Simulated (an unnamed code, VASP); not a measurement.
Si3Ge2 in VASP and in the unnamed code

```
Si Ge
1.0
    -1.49002    1.49002    9.40756
     1.49002   -1.49002    9.40756
     1.49002    1.49002   -9.40756
Si Ge
3 2
Direct
  0.91619 0.91619 0.00000
  0.50000 0.50000 0.00000
  0.08381 0.08381 0.00000
  0.68941 0.68941 0.00000
  0.31059 0.31059 0.00000
```

Alike in both runs: functional PBE; k mesh 8 × 8 × 8; occupations gaussian, width 0.1 eV; no spin polarisation.

The unnamed code relaxed the structure, and its values are those at the end. VASP's run is a single point on that final structure, the one shown.

```csv
,VASP,unnamed code
version,VASP 6.6.1,unnamed code
potentials or method,"VASP PAW PBE potentials, release 64 (Si, Ge_d)","scalar-relativistic, plane waves, PAW"
plane-wave cutoff (eV),520,420
valence electrons in the cell,40,40
```

|  | VASP | unnamed code | unnamed code less VASP |
| --- | --- | --- | --- |
| gap on the k mesh at the Fermi level (eV) | none | none | - |
| pressure (GPa) | 0.1 | 0.1 | +0.02 |
| rms of the force components (eV/Å) | 0.009 | 0.008 | -0.0017 |

A gap of «none» marks a metal or a gap that the smearing closes.

The k mesh is coarse, so the values compare programs but aren't converged.

How long it took:

|  | VASP | unnamed code |
| --- | --- | --- |
| wall time | not given | 54 s |
| run on | 1 core | 1 thread |
| processor | Intel Xeon 6975P-C (Granite Rapids) | AMD EPYC 7R43 (Zen 3) |
| launch command | `mpirun -np 1 vasp_std > vasp.out` | `dft run input.yaml --threads 1 --pin off --max-ram 2560MiB --backend cpu --events-out ev --progress --plain --runs-dir out` |

Each time is that of a single run on a host shared with other jobs, which can slow it. The unnamed code's time covers its whole relaxation, of 9 steps. The unnamed code was a development build. These times show the scale of the cost.
